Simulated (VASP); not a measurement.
# Bi2Se3 (R-3m) in VASP: notebook

Runs on Bi2Se3. Level: PBEsol. Tasks: single point.

Everything below comes from runs of VASP 6.6.1. Logs are shortened: lines on timing, memory, paths and dates and some standing lists are left out, and cuts for length are marked.

**1. The cell of the first run**

It takes space group R-3m (No. 166, trigonal). Conventional cell: a = 4.130 Å, b = 4.130 Å, c = 27.189 Å, α = 90.00°, β = 90.00°, γ = 120.00°. Bi (site symmetry 3m) has 6 Se at 2.81 to 3.00 Å within 3.7 Å. Se (site symmetry -3m) has 6 Bi at 3.00 Å within 3.9 Å. Within 3.7 Å of Se (site symmetry 3m) lie 3 Bi at 2.81 Å and 3 Se at 3.42 Å.

**2. Single point, PBEsol (strain +0.000 along x and y, -0.050 along z)**

The input, INCAR:

```
SYSTEM = Bi2Se3
  ALGO = Normal
  EDIFF = 1E-6
  ENCUT = 500
  GGA = PS
  GGA_COMPAT = .FALSE.
  ISIF = 2
  ISMEAR = 0
  LASPH = .TRUE.
  LCHARG = .TRUE.
  LELF = .TRUE.
  LREAL = .FALSE.
  LVHAR = .TRUE.
  LWAVE = .FALSE.
  NBANDS = 32
  NELM = 120
  PREC = Accurate
  SIGMA = 0.03
```

The input, KPOINTS:

```
k-points
0
G
  12 12 12
  0 0 0
```

The input, POSCAR:

```
Bi2Se3
1.0
    2.0651704489      1.1923267146      9.0629113651
   -2.0651704489      1.1923267146      9.0629113651
    0.0000000000     -2.3846534292      9.0629113651
Bi Se
2 3
Direct
    0.4002583896      0.4002583896      0.4002583896
    0.5997416104      0.5997416104      0.5997416104
    0.0000000000      0.0000000000      0.0000000000
    0.2116390873      0.2116390873      0.2116390873
    0.7883609127      0.7883609127      0.7883609127
```

Potentials or basis: VASP PAW PBE potentials, release 64 (Bi_d, Se).

Command:

```console
> cat potpaw_PBE.64/Bi_d/POTCAR potpaw_PBE.64/Se/POTCAR > POTCAR
> mpirun -np 1 vasp_std > vasp.out
```

OUTCAR:

```text
SYSTEM = Bi2Se3
   EDIFF = 1E-6
   ENCUT = 500
   GGA = PS
   ISIF = 2
   ISMEAR = 0
   LASPH = .TRUE.
   LREAL = .FALSE.
   NELM = 120
   PREC = Accurate

 ion  position               nearest neighbor table
   1  0.400  0.400  0.400-   5 2.81   5 2.81   5 2.81   3 3.00   3 3.00   3 3.00
   2  0.600  0.600  0.600-   4 2.81   4 2.81   4 2.81   3 3.00   3 3.00   3 3.00
   3  0.000  0.000  0.000-   2 3.00   2 3.00   1 3.00   1 3.00   2 3.00   1 3.00
   4  0.212  0.212  0.212-   2 2.81   2 2.81   2 2.81
   5  0.788  0.788  0.788-   1 2.81   1 2.81   1 2.81

  LATTYP: Found a trigonal (rhomboedric) cell.
 ALAT       =     9.3713891387
 COS(alpha) =     0.9028743685

  Lattice vectors:

 A1 = (   2.0651704489,   1.1923267146,   9.0629113651)
 A2 = (  -2.0651704489,   1.1923267146,   9.0629113651)
 A3 = (   0.0000000000,  -2.3846534292,   9.0629113651)

Analysis of symmetry for initial positions (statically):
=====================================================================
 Subroutine PRICEL returns:
 Original cell was already a primitive cell.

 Routine SETGRP: Setting up the symmetry group for a
 trigonal (rhombohedral) supercell.

 Subroutine GETGRP returns: Found 12 space group operations
 (whereof 12 operations were pure point group operations)
 out of a pool of 12 trial point group operations.

The static configuration has the point symmetry D_3d.

Analysis of symmetry for dynamics (positions and initial velocities):
=====================================================================
 Subroutine PRICEL returns:
 Original cell was already a primitive cell.

 Routine SETGRP: Setting up the symmetry group for a
 trigonal (rhombohedral) supercell.

 Subroutine GETGRP returns: Found 12 space group operations
 (whereof 12 operations were pure point group operations)
 out of a pool of 12 trial point group operations.

The dynamic configuration has the point symmetry D_3d.

 Subroutine INISYM returns: Found 12 space group operations
 (whereof 12 operations are pure point group operations),
 and found     1 'primitive' translations

----------------------------------------------------------------------------------------

                                     Primitive cell

  volume of cell :     133.8968

  direct lattice vectors                    reciprocal lattice vectors
     2.065170449  1.192326715  9.062911365     0.242110766  0.139782716  0.036779940
    -2.065170449  1.192326715  9.062911365    -0.242110766  0.139782716  0.036779940
     0.000000000 -2.384653429  9.062911365     0.000000000 -0.279565432  0.036779940

  length of vectors
     9.371389139  9.371389139  9.371389139     0.281974458  0.281974458  0.281974458

  position of ions in fractional coordinates (direct lattice)
     0.400258390  0.400258390  0.400258390
     0.599741610  0.599741610  0.599741610
     0.000000000  0.000000000  0.000000000
     0.211639087  0.211639087  0.211639087
     0.788360913  0.788360913  0.788360913

  ion indices of the primitive-cell ions
   primitive index   ion index
                 1           1
                 2           2
                 3           3
                 4           4
                 5           5

----------------------------------------------------------------------------------------

 KPOINTS: k-points

Automatic generation of k-mesh.
 Grid dimensions read from file:
 generate k-points for:   12   12   12

 Generating k-lattice:

  Cartesian coordinates                     Fractional coordinates (reciprocal lattice)
     0.020175897  0.011648560  0.003064995     0.083333333 -0.000000000  0.000000000
    -0.020175897  0.011648560  0.003064995    -0.000000000  0.083333333  0.000000000
     0.000000000 -0.023297119  0.003064995     0.000000000  0.000000000  0.083333333

  Length of vectors
     0.023497871  0.023497871  0.023497871

  Shift w.r.t. Gamma in fractional coordinates (k-lattice)
     0.000000000  0.000000000  0.000000000

 Subroutine IBZKPT returns following result:
 ===========================================

 Found    189 irreducible k-points:

 Following reciprocal coordinates:
            Coordinates               Weight
  0.000000  0.000000  0.000000      1.000000
  0.083333 -0.000000  0.000000      6.000000
  0.166667 -0.000000 -0.000000      6.000000
  0.250000  0.000000  0.000000      6.000000
  0.333333  0.000000  0.000000      6.000000
  0.416667  0.000000  0.000000      6.000000
[... 16 lines left out ...]
  0.500000  0.166667  0.000000     12.000000
 -0.416667  0.166667 -0.000000     12.000000
 [... further k-points ...]
   k-points           NKPTS =    189   k-points in BZ     NKDIM =    189   number of bands    NBANDS=     32
   number of dos      NEDOS =    301   number of ions     NIONS =      5
   total plane-waves  NPLWV = 343000
   dimension x,y,z NGX =    70 NGY =   70 NGZ =   70
   dimension x,y,z NGXF=   140 NGYF=  140 NGZF=  140
   ions per type =               2   3
   NGX,Y,Z   is equivalent  to a cutoff of  12.42, 12.42, 12.42 a.u.
   NGXF,Y,Z  is equivalent  to a cutoff of  24.84, 24.84, 24.84 a.u.
 SYSTEM =  Bi2Se3
   PREC   = accura    normal or accurate (medium, high low for compatibility)
   ISTART =      0    job   : 0-new  1-cont  2-samecut
   ICHARG =      2    charge: 1-file 2-atom 10-const
   ISPIN  =      1    spin polarized calculation?
   LNONCOLLINEAR =      F non collinear calculations
   LSORBIT =      F    spin-orbit coupling
   LASPH  =      T    aspherical Exc in radial PAW
   ENCUT  =  500.0 eV  36.75 Ry    6.06 a.u.  17.09 17.09 17.09*2*pi/ulx,y,z
   NELM   =    120;   NELMIN=  2; NELMDL= -5     # of ELM steps
   EDIFF  = 0.1E-05   stopping-criterion for ELM
   LREAL  =      F    real-space projection
   EDIFFG = 0.1E-04   stopping-criterion for IOM
   NSW    =      0    number of steps for IOM
   IBRION =     -1    ionic relax: 0-MD 1-quasi-New 2-CG
   NFREE  =      0    steps in history (QN), initial steepest desc. (CG)
   ISIF   =      2    stress and relaxation
   ISYM   =      2    0-nonsym 1-usesym 2-fastsym
   POTIM  = 0.5000    time-step for ionic-motion
   TEBEG  =    0.0;   TEEND  =   0.0 temperature during run
   PSTRESS=    0.0 pullay stress
   NELECT =      48.0000    total number of electrons
   NUPDOWN=      -1.0000    fix difference up-down
   EMIN   =  10.00;   EMAX   =-10.00  energy-range for DOS
   EFERMI =   0.00;   METHOD = LEGACY
   ISMEAR =     0;   SIGMA  =   0.03  broadening in eV -4-tet -1-fermi 0-gaus
   EFERMI_NEDOS =   21; number of points for ismear=-14 and -15
   IALGO  =     38    algorithm
   IMIX   =      4    mixing-type and parameters
     AMIX     =   0.40;   BMIX     =  1.00
     AMIX_MAG =   1.60;   BMIX_MAG =  1.00
  volume/ion in A,a.u.               =      26.78       180.72
  Fermi-wavevector in a.u.,A,eV,Ry     =   1.162961  2.197678 18.401588  1.352479
  Thomas-Fermi vector in A             =   2.299516
   LORBIT       =      0    0 simple, 1 ext, 2 COOP (PROOUT), +10 PAW based schemes
   GGA     = PS    functional components
   LHFCALC =     F    Hartree Fock is set to
   AEXX    =    0.0000 exact exchange contribution
   IVDW    =     0    specifies the selected vdW correction
   LEPSILON=     F    determine dielectric tensor
   LRPA    =     F    only Hartree local field effects (RPA)
 non-spin polarized calculation
 Gauss-broadening in eV      SIGMA  =   0.03
  energy-cutoff  :      500.00
  volume of cell :      133.90
 maximum number of plane-waves:      3437
 NGX is ok and might be reduce to    70

 number of electron      47.9999996 magnetization

 Free energy of the ion-electron system (eV)
  ---------------------------------------------------
  ext. energy  EPLUGINS =         0.00000000
  ---------------------------------------------------
  free energy    TOTEN  =       -21.94409029 eV

  energy without entropy =      -21.94408804  energy(sigma->0) =      -21.94408916

 E-fermi :   5.4472     XC(G=0):  -9.9486

 val. band max:        5.4031107816   @ k =   0.0000   0.0000   0.0000
 cond. band min:       5.4913546436   @ k =   0.0000   0.0000   0.0000
 fundamental gap:      0.0882438620
 Fermi energy:         5.4472327071

 k-point     1 :       0.0000    0.0000    0.0000
  band No.  band energies     occupation
      1     -17.5612      2.00000
      2     -17.5612      2.00000
      3     -17.5572      2.00000
      4     -17.5572      2.00000
      5     -17.5525      2.00000
      6     -17.5494      2.00000
[... 24 lines left out ...]
     31      11.3817      0.00000
     32      12.1757      0.00000

 k-point     2 :       0.0833   -0.0000    0.0000
  band No.  band energies     occupation
      1     -17.5630      2.00000
      2     -17.5598      2.00000
      3     -17.5587      2.00000
      4     -17.5559      2.00000
      5     -17.5513      2.00000
      6     -17.5484      2.00000
[... 24 lines left out ...]
     31      11.0951      0.00000
     32      11.4453      0.00000

 k-point     3 :       0.1667   -0.0000   -0.0000
  band No.  band energies     occupation
      1     -17.5682      2.00000
      2     -17.5629      2.00000
      3     -17.5565      2.00000
      4     -17.5529      2.00000
      5     -17.5486      2.00000
      6     -17.5459      2.00000
[... 24 lines left out ...]
     31      10.2928      0.00000
     32      11.2275      0.00000

 k-point     4 :       0.2500    0.0000    0.0000
  band No.  band energies     occupation
      1     -17.5758      2.00000
      2     -17.5689      2.00000
      3     -17.5541      2.00000
      4     -17.5497      2.00000
      5     -17.5489      2.00000
      6     -17.5418      2.00000
[... 654 lines left out ...]
     31      10.3985      0.00000
     32      10.9239      0.00000

 k-point    23 :       0.5000    0.1667    0.0000
  band No.  band energies     occupation
      1     -17.5837      2.00000
      2     -17.5758      2.00000
      3     -17.5594      2.00000
      4     -17.5504      2.00000
      5     -17.5472      2.00000
      6     -17.5402      2.00000
[... 24 lines left out ...]
     31      10.4642      0.00000
     32      11.3263      0.00000

 k-point    24 :      -0.4167    0.1667   -0.0000
  band No.  band energies     occupation
      1     -17.5852      2.00000
      2     -17.5766      2.00000
      3     -17.5601      2.00000
      4     -17.5501      2.00000
      5     -17.5477      2.00000
      6     -17.5405      2.00000
[... 24 lines left out ...]
     31      10.2094      0.00000
     32      11.4067      0.00000

 [... further k-points ...]

------------------------ aborting loop because EDIFF is reached ----------------------------------------

  FORCE on cell =-STRESS in cart. coord.  units (eV):
  Direction    XX          YY          ZZ          XY          YZ          ZX
  --------------------------------------------------------------------------------------
  -------------------------------------------------------------------------------------
  Total        2.5569529      2.5569529      4.0573278      0.0000000      0.0000000      0.0000000
  in kB       30.5958938     30.5958938     48.5490255      0.0000000      0.0000000      0.0000000
  external PRESSURE =      36.5802711 kB  Pullay stress =       0.0000000 kB

 VOLUME and BASIS-vectors are now :
 -----------------------------------------------------------------------------
  energy-cutoff  :      500.00
  volume of cell :      133.90
      direct lattice vectors                 reciprocal lattice vectors
     2.065170449  1.192326715  9.062911365     0.242110766  0.139782716  0.036779940
    -2.065170449  1.192326715  9.062911365    -0.242110766  0.139782716  0.036779940
     0.000000000 -2.384653429  9.062911365     0.000000000 -0.279565432  0.036779940

 POSITION                                       TOTAL-FORCE (eV/Angst)
 -----------------------------------------------------------------------------------
      0.00000      0.00000     10.88252         0.000000     -0.000000     -0.103408
      0.00000      0.00000     16.30622         0.000000      0.000000      0.103408
      0.00000      0.00000      0.00000         0.000000      0.000000      0.000000
      0.00000      0.00000      5.75420         0.000000     -0.000000     -0.522343
      0.00000      0.00000     21.43454         0.000000      0.000000      0.522343
 -----------------------------------------------------------------------------------
    total drift:                                0.000000      0.000000      0.000000

  FREE ENERGIE OF THE ION-ELECTRON SYSTEM (eV)
  ---------------------------------------------------
  free  energy   TOTEN  =       -21.9440902891 eV

  energy  without entropy=      -21.9440880368  energy(sigma->0) =      -21.94408916
```

Run time: 22 min. Hardware: 1 thread of Intel Xeon 6975P-C (Granite Rapids), shared host; peak memory 1.1 GiB.

What came out:

| Item | Value |
| --- | --- |
| Free energy | -21.9441 eV |
| Pressure | 3.7 GPa |
| Largest force | 0.522 eV/Å |
| Band gap on the k mesh | 0.09 eV |

Forces on the atoms (eV/Å):
```
Bi   0.000  0.000 -0.103
Bi   0.000  0.000  0.103
Se   0.000  0.000  0.000
Se   0.000  0.000 -0.522
Se   0.000  0.000  0.522
```

Levels at points of the mesh, in eV from the valence-band top:
| k point | band 21 | band 22 | band 23 | band 24 | band 25 | band 26 | band 27 | band 28 |
| --- | --- | --- | --- | --- | --- | --- | --- | --- |
| (0.00, 0.00, 0.00) | -1.97 | -1.35 | -1.35 | 0.00 | 0.09 | 1.23 | 1.23 | 2.08 |
| (0.50, 0.00, 0.00) | -3.09 | -2.14 | -1.25 | -0.39 | 0.84 | 1.98 | 3.08 | 3.68 |
| (0.50, 0.50, 0.00) | -1.98 | -1.85 | -1.81 | -0.69 | 1.51 | 2.17 | 2.82 | 3.26 |
| (0.50, 0.50, 0.50) | -1.63 | -1.63 | -1.61 | -0.41 | 0.54 | 1.64 | 1.64 | 2.02 |

Caveat: the cell differs from its parent crystal (strain +0.000 along x and y, -0.050 along z); the cell stands under pressure; the PAW data sets were made with another functional, which shifts forces and pressure a little; spin-orbit coupling is left out, which moves the levels of the heavy elements.

**3. Single point, PBEsol (strain +0.050 along x and y, +0.000 along z)**

The input, INCAR:

```
PREC = Accurate
ENCUT = 500
EDIFF = 1E-6
ISMEAR = 0
SIGMA = 0.03
LREAL = F
LASPH = T
NELM = 120
ALGO = Normal
ISIF = 2
LWAVE = F
LCHARG = F
GGA = PS
NBANDS = 32
GGA_COMPAT = F
```

The input, KPOINTS:

```
regular mesh
0
Gamma
  12 12 12
```

Edit POSCAR of step 2 so:

```diff
@@ -2,5 +2,5 @@
 1.0
-    2.0651704489      1.1923267146      9.0629113651
-   -2.0651704489      1.1923267146      9.0629113651
-    0.0000000000     -2.3846534292      9.0629113651
+    2.1684289713      1.2519430503      9.5399067001
+   -2.1684289713      1.2519430503      9.5399067001
+    0.0000000000     -2.5038861007      9.5399067001
 Bi Se
```

Potentials or basis: VASP PAW PBE potentials, release 64 (Bi_d, Se).

Command:

```console
> cat potpaw_PBE.64/Bi_d/POTCAR potpaw_PBE.64/Se/POTCAR > POTCAR
> mpirun -np 1 vasp_std > vasp.out
```

It took 1.6 h on 1 thread of Oxide Virtual Turin-like, shared host; peak memory 1.2 GiB.

Results (log left out):

```
Free energy            : -21.7769 eV
Pressure               : -5.1 GPa
Largest force          : 0.513 eV/Å
Band gap on the k mesh : 0.05 eV
```

Forces on the atoms (eV/Å):
```
Bi   0.000  0.000  0.232
Bi   0.000  0.000 -0.232
Se   0.000  0.000  0.000
Se   0.000  0.000  0.513
Se   0.000  0.000 -0.513
```

Stress tensor (GPa, compression positive):
```
-5.69  0.00  0.00
 0.00 -5.69  0.00
 0.00  0.00 -3.80
```

Levels at points of the mesh, in eV from the valence-band top:
```csv
k point,band 22,band 23,band 24,band 25,band 26,band 27
"(0.00, 0.00, 0.00)",-1.01,-1.01,0.00,0.05,1.31,1.31
"(0.50, 0.00, 0.00)",-1.69,-0.93,-0.39,0.87,1.94,3.01
"(0.50, 0.50, 0.00)",-1.57,-1.37,-0.61,1.50,2.11,2.55
"(0.50, 0.50, 0.50)",-1.22,-1.22,-0.41,0.58,1.62,1.62
```

Caveat: the cell differs from its parent crystal (strain +0.050 along x and y, +0.000 along z); the cell stands under tension; the PAW data sets were made with another functional, which shifts forces and pressure a little; spin-orbit coupling is left out, which moves the levels of the heavy elements. A k mesh can miss the band edges.

(Part 1 of 2 ends here.)
